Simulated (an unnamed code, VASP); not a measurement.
Two plane-wave programs on Mo

INCAR

```
SYSTEM = Mo
  PREC = Accurate
  ENCUT = 500
  EDIFF = 1E-7
  ISMEAR = 0
  SIGMA = 0.1
  LREAL = .FALSE.
  LASPH = .TRUE.
  NELM = 120
  ALGO = Normal
  ISIF = 3
  LWAVE = .FALSE.
  LCHARG = .FALSE.
  GGA = PE
  IVDW = 12
  IBRION = 2
  NSW = 100
  EDIFFG = -0.005
  GGA_COMPAT = .FALSE.
  NELMIN = 4
```

The input KPOINTS:

```
Automatic mesh
0
G
  18 18 18
  0 0 0
```

Contents of POSCAR:

```
Mo
1.0
   -1.5663038707      1.5663038707      1.5663038707
    1.5663038707     -1.5663038707      1.5663038707
    1.5663038707      1.5663038707     -1.5663038707
Mo
1
Direct
    0.0000000000      0.0000000000      0.0000000000
```

Input for the unnamed code:

```yaml
crystal:
  lattice:
    - [-1.5663038707, 1.5663038707, 1.5663038707]
    - [1.5663038707, -1.5663038707, 1.5663038707]
    - [1.5663038707, 1.5663038707, -1.5663038707]
  atoms:
    - { symbol: Mo, position: [0.0, 0.0, 0.0] }
basis:
  ecutwfc: 420
kpoints:
  mp_grid: { grid: [18, 18, 18] }
hamiltonian:
  xc: pbe
  dispersion: d3bj
scf:
  occupations: { method: gaussian, width: 0.1 }
output:
  forces: true
  stress: true
  eigenvalues: true
relax:
  adjacent_minimum: "off"
  f_tol: 0.005
  max_steps: 80
  cell: { stress_tol: 0.05 }
```

Alike in both runs: task relaxation of cell and atoms; functional PBE; dispersion D3(BJ); k mesh 18 × 18 × 18; occupations gaussian, width 0.1 eV; no spin polarisation.

```csv
,VASP,unnamed code
version,VASP 6.6.1,unnamed code
potentials or method,"VASP PAW PBE potentials, release 64 (Mo_sv)","scalar-relativistic, plane waves, PAW"
plane-wave cutoff (eV),500,420
valence electrons in the cell,14,14
```

```tsv
	VASP	unnamed code	unnamed code less VASP
gap on the k mesh at the Fermi level, each at its own relaxed structure (eV)	none	none	-
relaxed volume (Å³/atom)	15.37	15.34	-0.035
relaxed length of the cell vector where the two differ most in proportion (Å)	2.713	2.711	-0.0020
```

A gap of «none» marks a metal or a gap that the smearing closes.

Noted on VASP's run: the relaxation stopped at its first step, so nothing moved.
